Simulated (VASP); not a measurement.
# BaO (Fm-3m) in VASP: notebook, part 2 of 2

VASP 6.6.1.

## 3. Single point, PBE

Contents of INCAR:

```
PREC = Accurate
ENCUT = 600
EDIFF = 1E-6
ISMEAR = 0
SIGMA = 0.01
LREAL = False
LASPH = True
NELM = 120
ALGO = Normal
ISIF = 2
LWAVE = False
LCHARG = False
GGA = PE
NBANDS = 15
GGA_COMPAT = False
```

Contents of KPOINTS:

```
Automatic mesh
0
Gamma
  3 3 3
```

Contents of POSCAR:

```
BaO
1.0
    0.0000000000      2.4963772400      2.4963772400
    2.4963772400      0.0000000000      2.4963772400
    2.4963772400      2.4963772400      0.0000000000
Ba O
1 1
Direct
    0.0000000000      0.0000000000      0.0000000000
    0.5000000000      0.5000000000      0.5000000000
```

Potentials or basis: VASP PAW PBE potentials, release 64 (Ba_sv, O).

Launch:

```sh
cat potpaw_PBE.64/Ba_sv/POTCAR potpaw_PBE.64/O/POTCAR > POTCAR
mpirun -np 1 vasp_std > vasp.out
```

It took 14 s on 1 thread of Intel Xeon 8259CL, shared host; peak memory 0.15 GiB.

It converged, with:

* Free energy: -10.1727 eV
* Pressure: 54.5 GPa
* Band gap on the k mesh: 1.33 eV, indirect (least direct gap 1.83 eV)

Levels at points of the mesh, in eV from the valence-band top:
```csv
k point,band 5,band 6,band 7,band 8,band 9,band 10,band 11,band 12
"(0.00, 0.00, 0.00)",-9.85,-0.96,-0.96,-0.96,4.43,4.43,4.43,5.42
```

Caveat: the k points lie up to 0.73 Å⁻¹ apart; spin-orbit coupling is left out, which moves the levels of the heavy elements. A k mesh can miss the band edges.

## 4. Single point, PBE

This run uses another cell than the first one, of 17.54 Å³/atom, 1.128 times its volume.

Contents of INCAR:

```
  ALGO = Normal
  EDIFF = 1E-6
  ENCUT = 600
  GGA = PE
  GGA_COMPAT = F
  ISIF = 2
  ISMEAR = 0
  LASPH = T
  LCHARG = F
  LREAL = F
  LWAVE = F
  NBANDS = 15
  NELM = 120
  PREC = Accurate
  SIGMA = 0.01
```

Contents of KPOINTS:

```
k-points
0
Gamma
  3 3 3
```

Contents of POSCAR:

```
BaO
1.0
    0.0000000000      2.5983813200      2.5983813200
    2.5983813200      0.0000000000      2.5983813200
    2.5983813200      2.5983813200      0.0000000000
Ba O
1 1
Direct
    0.0000000000      0.0000000000      0.0000000000
    0.5000000000      0.5000000000      0.5000000000
```

Potentials or basis: VASP PAW PBE potentials, release 64 (Ba_sv, O).

Launch:

```sh
cat potpaw_PBE.64/Ba_sv/POTCAR potpaw_PBE.64/O/POTCAR > POTCAR
mpirun -np 1 vasp_std > vasp.out
```

OUTCAR:

```text
EDIFF = 1E-6
   ENCUT = 600
   GGA = PE
   ISIF = 2
   ISMEAR = 0
   LASPH = T
   LREAL = F
   NELM = 120
   PREC = Accurate

 ion  position               nearest neighbor table
   1  0.000  0.000  0.000-   2 2.60   2 2.60   2 2.60   2 2.60   2 2.60   2 2.60
   2  0.500  0.500  0.500-   1 2.60   1 2.60   1 2.60   1 2.60   1 2.60   1 2.60

  LATTYP: Found a face centered cubic cell.
 ALAT       =     5.1967626400

  Lattice vectors:

 A1 = (   0.0000000000,   2.5983813200,   2.5983813200)
 A2 = (   2.5983813200,   0.0000000000,   2.5983813200)
 A3 = (   2.5983813200,   2.5983813200,   0.0000000000)

Analysis of symmetry for initial positions (statically):
=====================================================================
 Subroutine PRICEL returns:
 Original cell was already a primitive cell.

 Routine SETGRP: Setting up the symmetry group for a
 face centered cubic supercell.

 Subroutine GETGRP returns: Found 48 space group operations
 (whereof 48 operations were pure point group operations)
 out of a pool of 48 trial point group operations.

The static configuration has the point symmetry O_h .
[... 153 lines left out ...]
      4      -6.7686      2.00000
      5      -6.7686      2.00000
      6       2.5514      2.00000
      7       2.5514      2.00000
      8       2.5514      2.00000
      9       7.8439      0.00000
     10       7.8439      0.00000
     11       7.8439      0.00000
     12       7.8655      0.00000
     13      10.6416      0.00000
     14      10.6416      0.00000
[... 41 lines left out ...]
      2     -13.1654      2.00000
      3      -8.6293      2.00000
      4      -7.3454      2.00000
      5      -7.3088      2.00000
      6       1.5481      2.00000
      7       1.6988      2.00000
      8       3.1150      2.00000
      9       7.5514      0.00000
     10       9.4638      0.00000
     11      11.7661      0.00000
     12      11.8728      0.00000
     13      14.3644      0.00000
     14      16.3285      0.00000
     15      19.5289      0.00000

------------------------ aborting loop because EDIFF is reached ----------------------------------------

  FORCE on cell =-STRESS in cart. coord.  units (eV):
  Direction    XX          YY          ZZ          XY          YZ          ZX
  --------------------------------------------------------------------------------------
  -------------------------------------------------------------------------------------
  Total        5.9520399      5.9520399      5.9520399      0.0000000     -0.0000000      0.0000000
  in kB      271.7926845    271.7926845    271.7926845      0.0000000     -0.0000000      0.0000000
  external PRESSURE =     271.7926845 kB  Pullay stress =       0.0000000 kB

 VOLUME and BASIS-vectors are now :
 -----------------------------------------------------------------------------
  energy-cutoff  :      600.00
  volume of cell :       35.09
      direct lattice vectors                 reciprocal lattice vectors
     0.000000000  2.598381320  2.598381320    -0.192427492  0.192427492  0.192427492
     2.598381320  0.000000000  2.598381320     0.192427492 -0.192427492  0.192427492
     2.598381320  2.598381320  0.000000000     0.192427492  0.192427492 -0.192427492

 POSITION                                       TOTAL-FORCE (eV/Angst)
 -----------------------------------------------------------------------------------
      0.00000      0.00000      0.00000         0.000000      0.000000      0.000000
      2.59838      2.59838      2.59838         0.000000     -0.000000     -0.000000
 -----------------------------------------------------------------------------------
    total drift:                                0.000000      0.000000      0.000000

  FREE ENERGIE OF THE ION-ELECTRON SYSTEM (eV)
  ---------------------------------------------------
  free  energy   TOTEN  =       -11.1591123367 eV

  energy  without entropy=      -11.1591123367  energy(sigma->0) =      -11.15911234
```

stdout:

```text
POSCAR found type information on POSCAR BaO
 POSCAR found :  2 types and       2 ions
 scaLAPACK will be used
 LDA part: xc-table for (Slater+PW92), standard interpolation
 POSCAR, INCAR and KPOINTS ok, starting setup
 FFT: planning ... GRIDC
 FFT: planning ... GRID_SOFT
 FFT: planning ... GRID
 WAVECAR not read
 entering main loop
```

Wall time 18 s (1 thread of Intel Xeon 8259CL, shared host); peak memory 0.16 GiB.

What came out:

- Free energy: -11.1591 eV
- Pressure: 27.2 GPa
- Band gap on the k mesh: 1.99 eV, indirect (least direct gap 2.28 eV)

Levels at points of the mesh, in eV from the valence-band top:
| k point | band 6 | band 7 | band 8 | band 9 | band 10 | band 11 |
| --- | --- | --- | --- | --- | --- | --- |
| (0.00, 0.00, 0.00) | -0.56 | -0.56 | -0.56 | 4.73 | 4.73 | 4.73 |

Caveat: the k points lie up to 0.70 Å⁻¹ apart; spin-orbit coupling is left out, which moves the levels of the heavy elements. A k mesh can miss the band edges.

## 5. Single point, PBE

This run uses another cell than the first one, of 17.54 Å³/atom, 1.128 times its volume.

Contents of INCAR:

```
SYSTEM = BaO
ALGO = Normal
EDIFF = 1E-6
ENCUT = 600
GGA = PE
GGA_COMPAT = .False.
ISIF = 2
ISMEAR = 0
LASPH = .True.
LCHARG = .False.
LREAL = .False.
LWAVE = .False.
NBANDS = 15
NELM = 120
PREC = Accurate
SIGMA = 0.01
```

Contents of KPOINTS:

```
k-points
0
Gamma
  3 3 3
  0 0 0
```

POSCAR is that of step 4.

Launch:

```sh
cat potpaw_PBE.64/Ba_sv/POTCAR potpaw_PBE.64/O/POTCAR > POTCAR
mpirun -np 1 vasp_std > vasp.out
```

Run time: 15 s. Hardware: 1 thread of Intel Xeon 8259CL, shared host; peak memory 0.16 GiB.

The run converged. Its results:

* Free energy: -11.1591 eV
* Pressure: 27.2 GPa
* Band gap on the k mesh: 1.99 eV, indirect (least direct gap 2.28 eV)

Levels at points of the mesh, in eV from the valence-band top:
| k point | band 5 | band 6 | band 7 | band 8 | band 9 | band 10 | band 11 | band 12 |
| --- | --- | --- | --- | --- | --- | --- | --- | --- |
| (0.00, 0.00, 0.00) | -9.88 | -0.56 | -0.56 | -0.56 | 4.73 | 4.73 | 4.73 | 4.75 |

Caveat: the k points lie up to 0.70 Å⁻¹ apart; spin-orbit coupling is left out, which moves the levels of the heavy elements. As with any semilocal functional, this PBE gap is likely too small.

## 6. Single point, PBE

Contents of INCAR:

```
SYSTEM = BaO
  PREC = Accurate
  ENCUT = 600
  EDIFF = 1E-6
  ISMEAR = 0
  SIGMA = 0.01
  LREAL = .False.
  LASPH = .True.
  NELM = 120
  ALGO = Normal
  ISIF = 2
  LWAVE = .False.
  LCHARG = .False.
  GGA = PE
  NBANDS = 15
  GGA_COMPAT = .False.
```

Contents of KPOINTS:

```
Automatic mesh
0
Gamma
  4 4 4
  0 0 0
```

Contents of POSCAR:

```
BaO
1.0
    0.0000000000      2.4963772400      2.4963772400
    2.4963772400      0.0000000000      2.4963772400
    2.4963772400      2.4963772400      0.0000000000
Ba O
1 1
Direct
    0.0000000000      0.0000000000      0.0000000000
    0.5000000000      0.5000000000      0.5000000000
```

Potentials or basis: VASP PAW PBE potentials, release 64 (Ba_sv, O).

Launch:

```sh
cat potpaw_PBE.64/Ba_sv/POTCAR potpaw_PBE.64/O/POTCAR > POTCAR
mpirun -np 1 vasp_std > vasp.out
```

Wall time 23 s (1 thread of Intel Xeon 8259CL, shared host); peak memory 0.15 GiB.

The run converged. Its results:

```
Free energy            : -10.1892 eV
Pressure               : 54.6 GPa
Band gap on the k mesh : 0.25 eV, direct
```

Levels at points of the mesh, in eV from the valence-band top:
```
           k point  band 5  band 6  band 7  band 8  band 9  band 10  band 11  band 12
(0.00, 0.00, 0.00)  -10.32   -1.48   -1.48   -1.48    3.95     3.95     3.95     4.93
(0.50, 0.00, 0.00)  -10.48   -3.63   -3.48   -3.48    4.86     7.75     7.75     9.61
(0.50, 0.50, 0.00)  -11.70   -0.75   -0.75    0.00    0.25     7.16    10.01    11.30
```

Caveat: the k points lie up to 0.54 Å⁻¹ apart; spin-orbit coupling is left out, which moves the levels of the heavy elements. A k mesh can miss the band edges.

## 7. Single point, PBE

Contents of INCAR:

```
PREC = Accurate ; ENCUT = 600
EDIFF = 1E-6 ; ISMEAR = 0
SIGMA = 0.01 ; LREAL = False
LASPH = True ; NELM = 120
ALGO = Normal ; ISIF = 2
LWAVE = False ; LCHARG = True
GGA = PE ; LELF = True
LVHAR = True ; NBANDS = 15
GGA_COMPAT = False
```

Contents of KPOINTS:

```
regular mesh
0
Gamma
  4 4 4
```

POSCAR is that of step 6.

Launch:

```sh
cat potpaw_PBE.64/Ba_sv/POTCAR potpaw_PBE.64/O/POTCAR > POTCAR
mpirun -np 1 vasp_std > vasp.out
```

Wall time 24 s (1 thread of Intel Xeon 8259CL, shared host); peak memory 0.15 GiB.

The run converged. Its results:

* Free energy: -10.1892 eV
* Pressure: 54.6 GPa
* Band gap on the k mesh: 0.25 eV, direct

Levels at points of the mesh, in eV from the valence-band top:
```
           k point  band 6  band 7  band 8  band 9  band 10  band 11
(0.00, 0.00, 0.00)   -1.48   -1.48   -1.48    3.95     3.95     3.95
(0.50, 0.00, 0.00)   -3.63   -3.48   -3.48    4.86     7.75     7.75
(0.50, 0.50, 0.00)   -0.75   -0.75    0.00    0.25     7.16    10.01
```

Caveat: the k points lie up to 0.54 Å⁻¹ apart; spin-orbit coupling is left out, which moves the levels of the heavy elements. A k mesh can miss the band edges.

## 8. The runs side by side

```tsv
cell	k mesh	gap on the mesh (eV)	pressure (GPa)
a = 3.530 Å, angles 60.0°, 2 atoms	3 × 3 × 3	1.33	54.5
a = 3.675 Å, angles 60.0°, 2 atoms	3 × 3 × 3	1.99	27.2
a = 3.530 Å, angles 60.0°, 2 atoms	4 × 4 × 4	0.25	54.6
```

Alike in all rows: task single point; level PBE; potentials or basis VASP PAW PBE potentials, release 64 (Ba_sv, O); no spin polarisation; cutoff (eV) 600; smearing gaussian 0.01 eV.

Caveats: all runs use coarse meshes; spin-orbit coupling is left out, which moves the levels of the heavy elements.

Total energies depend on the potentials used, so only differences within one code and one set of settings carry meaning.
